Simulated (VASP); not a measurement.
Crystal: Si3IrRu.

```
Si Ru Ir
1.0
     4.10680    0.00000    0.00000
     0.00000    4.10680    0.00000
     0.00000    0.00000    4.10680
Si Ru Ir
3 1 1
Direct
  0.50000 0.00000 0.50000
  0.00000 0.50000 0.50000
  0.50000 0.50000 0.00000
  0.50000 0.50000 0.50000
  0.00000 0.00000 0.00000
```

The cell was generated, and may not be a known phase.

| Property | Result |
| --- | --- |
| Program | VASP 6.6.1 |
| Task | relaxation of cell and atoms |
| Functional | PBE |
| Potentials or basis | VASP PAW PBE potentials, release 64 (Si, Ru_pv, Ir) |
| Cutoff | 500 eV |
| k mesh | 4 × 4 × 4 |
| Occupations | gaussian, width 0.1 eV |
| Spin | no spin polarisation |

At the start: pressure 56.7 GPa; volume 13.85 Å³/atom.

**Question.** How do energy, volume and symmetry change on relaxing?

**Answer.** Over 5 steps the energy falls by 611.1 meV/atom and the volume is 18.23 Å³/atom (+31.6 %); space group Pm-3m (No. 221, to 0.1 Å) before and after.

The path:
```
step  energy change (eV)  largest force (eV/Å)  pressure (GPa)  volume (Å³)
   1              0.0000                0.0000           56.68        69.26
   2              0.2149                0.0000          -18.91       130.92
   3             -3.0439                0.0000           -2.11        92.91
   4             -3.0546                0.0000           -0.64        91.68
   5             -3.0556                0.0000            0.01        91.16
```

Final structure:
```
Si Ru Ir
1.0
     4.50056    0.00000    0.00000
     0.00000    4.50056    0.00000
     0.00000    0.00000    4.50056
Si Ru Ir
3 1 1
Direct
  0.50000 0.00000 0.50000
  0.00000 0.50000 0.50000
  0.50000 0.50000 0.00000
  0.50000 0.50000 0.50000
  0.00000 0.00000 0.00000
```

Caveat: the k points lie up to 0.35 Å⁻¹ apart in the final cell, too coarse for converged energies and pressures of a metal; the volume moved by over 15 % at a fixed basis, so the end points are rough; an odd number of electrons without spin polarisation forces a metal; a magnetic or distorted state may lie lower.

Time and hardware: the PBE cell relaxation behind this (5 atoms in its input) took 2.6 min on one MPI rank of Intel Xeon 8481C. Launch command: `mpirun -np 1 vasp_std > vasp.out`. The host was shared with other jobs, which can slow a run.
